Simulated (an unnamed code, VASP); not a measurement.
# Ta: VASP beside the unnamed code

INCAR

```
PREC     = Accurate       # precision mode
ENCUT    = 600            # plane-wave cutoff, eV
EDIFF    = 1E-7           # SCF threshold, eV
ISMEAR   = 0              # smearing method
SIGMA    = 0.1            # smearing width, eV
LREAL    = False          # projectors in reciprocal space
LASPH    = True           # aspherical terms in the spheres
NELM     = 60             # most SCF steps
ALGO     = Normal         # electronic algorithm
ISIF     = 3              # what is computed and relaxed
LWAVE    = False          # write WAVECAR
LCHARG   = False          # write CHGCAR
GGA      = PE             # functional
IBRION   = 2              # ionic algorithm
NSW      = 90             # ionic steps
EDIFFG   = -0.04          # ionic threshold
```

Contents of KPOINTS:

```
regular mesh
0
Gamma
  4 4 2
```

The input POSCAR:

```
Ta
1.0
    3.4744462300     -3.4766714100      0.0000000000
    3.4744462300      3.4766714100      0.0000000000
    0.0000000000      0.0000000000      7.6732599600
Ta
4
Direct
    0.2500000000      0.7500000000      0.4123970000
    0.7500000000      0.2500000000      0.5876030000
    0.0000000000      0.5000000000      0.0000000000
    0.5000000000      0.0000000000      0.0000000000
```

Input for the unnamed code:

```yaml
crystal:
  lattice:
    - [3.47444623, -3.47667141, 0.0]
    - [3.47444623, 3.47667141, 0.0]
    - [0.0, 0.0, 7.67325996]
  atoms:
    - { symbol: Ta, position: [0.25, 0.75, 0.412397] }
    - { symbol: Ta, position: [0.75, 0.25, 0.587603] }
    - { symbol: Ta, position: [0.0, 0.5, 0.0] }
    - { symbol: Ta, position: [0.5, 0.0, 0.0] }
basis:
  ecutwfc: 420
kpoints:
  mp_grid: { grid: [4, 4, 2] }
hamiltonian:
  xc: pbe
scf:
  occupations: { method: gaussian, width: 0.1 }
  lower_state_search: "off"
output:
  forces: true
  stress: true
  eigenvalues: true
relax:
  adjacent_minimum: "off"
  f_tol: 0.04
  max_steps: 70
  cell: { stress_tol: 0.4 }
```

Alike in both runs: task relaxation of cell and atoms; functional PBE; k mesh 4 × 4 × 2; occupations gaussian, width 0.1 eV; no spin polarisation.

|  | VASP | unnamed code |
| --- | --- | --- |
| version | VASP 6.6.1 | unnamed code |
| potentials or method | VASP PAW PBE potentials, release 64 (Ta_pv), cutoff 600 eV | scalar-relativistic, plane waves, PAW |
| valence electrons in the cell | 44 | 52 |

|  | VASP | unnamed code | unnamed code less VASP |
| --- | --- | --- | --- |
| gap on the k mesh at the Fermi level, each at its own relaxed structure (eV) | none | none | - |
| relaxed volume (Å³/atom) | 19.69 | 19.68 | -0.017 |
| relaxed length of the cell vector where the two differ most in proportion (Å) | 4.006 | 4.003 | -0.0032 |

A gap of «none» marks a metal or a gap that the smearing closes. VASP's potentials hold 44 valence electrons a cell and the unnamed code's 52, so a difference there can come from the potentials and not from the codes.

The k mesh is coarse, so the values compare programs but aren't converged. Spin-orbit coupling is off throughout. Noted on VASP's run: the volume moved by over 15 %.

Run times:

|  | VASP | unnamed code |
| --- | --- | --- |
| wall time | not given | 45 s |
| run on | 1 core | 1 thread |
| processor | Intel Xeon Platinum 8488C (Sapphire Rapids) | Arm Neoverse V2 |
| launch command | `mpirun -np 1 vasp_std > vasp.out` | `dft run input.yaml --threads 1 --pin off --max-ram 2560MiB --backend cpu --events-out ev --progress --plain --runs-dir out` |

Each time is that of a single run on a host shared with other jobs, which can slow it. The unnamed code's time covers its whole relaxation, of 14 steps. The unnamed code was a development build.
